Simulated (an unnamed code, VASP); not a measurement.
One calculation of HfSn3O8, two programs

```xyz
12
Lattice="-2.5676 2.5676 5.1348 2.5676 -2.5676 5.1348 2.5676 2.5676 -5.1348" Properties=species:S:1:pos:R:3 pbc="T T T"
Hf    0.0000    0.0000    0.0000
Sn    0.0000    2.5676    2.5674
Sn    0.0000    0.0000    5.1348
Sn    2.5676    0.0000    2.5674
O     1.2800    1.2800    1.2802
O     1.2876   -1.2876    3.8546
O     1.2876    1.2876    6.4150
O    -1.2876    1.2876    3.8546
O     1.2876    1.2876    3.8546
O     1.2876   -1.2876    6.4150
O     1.2800    1.2800   -1.2802
O    -1.2876    1.2876    6.4150
```

Alike in both runs: functional PBE; k mesh 8 × 8 × 8; occupations gaussian, width 0.02 eV; no spin polarisation.

The unnamed code relaxed the structure, and its values are those at the end. VASP's run is a single point on that final structure, the one shown.

|  | VASP | unnamed code |
| --- | --- | --- |
| version | VASP 6.6.1 | unnamed code |
| potentials or method | VASP PAW PBE potentials, release 64 (Hf_pv, Sn_d, O) | scalar-relativistic, plane waves, PAW |
| plane-wave cutoff (eV) | 600 | 420 |
| valence electrons in the cell | 100 | 116 |

```csv
,VASP,unnamed code,unnamed code less VASP
gap on the k mesh at the Fermi level (eV),0.74,0.75,+0.010
least direct gap on the mesh (eV),0.74,0.75,+0.010
pressure (GPa),-0.7,0.0,+0.66
rms of the force components (eV/Å),0.058,0.000,-0.0581
```

With one functional, cell and mesh, what is left measures potentials, basis and numerics. VASP's potentials hold 100 valence electrons a cell and the unnamed code's 116, so a difference there can come from the potentials and not from the codes.

Neither program's run includes spin-orbit coupling.

Cost of the runs:

|  | unnamed code | VASP |
| --- | --- | --- |
| wall time | 265 s | not given |
| run on | 1 thread | 1 core |
| processor | Intel Xeon at 2.5 GHz (Skylake/Cascade Lake) | Intel Xeon 8259CL |
| launch command | `dft run input.yaml --threads 1 --pin off --max-ram 2560MiB --backend cpu --events-out ev --progress --plain --runs-dir out` | `mpirun -np 1 vasp_std > vasp.out` |

Each run was timed once on a shared host, so it is rough. The unnamed code's time covers its whole relaxation, of 4 steps. The unnamed code was a development build. These times show the scale of the cost.
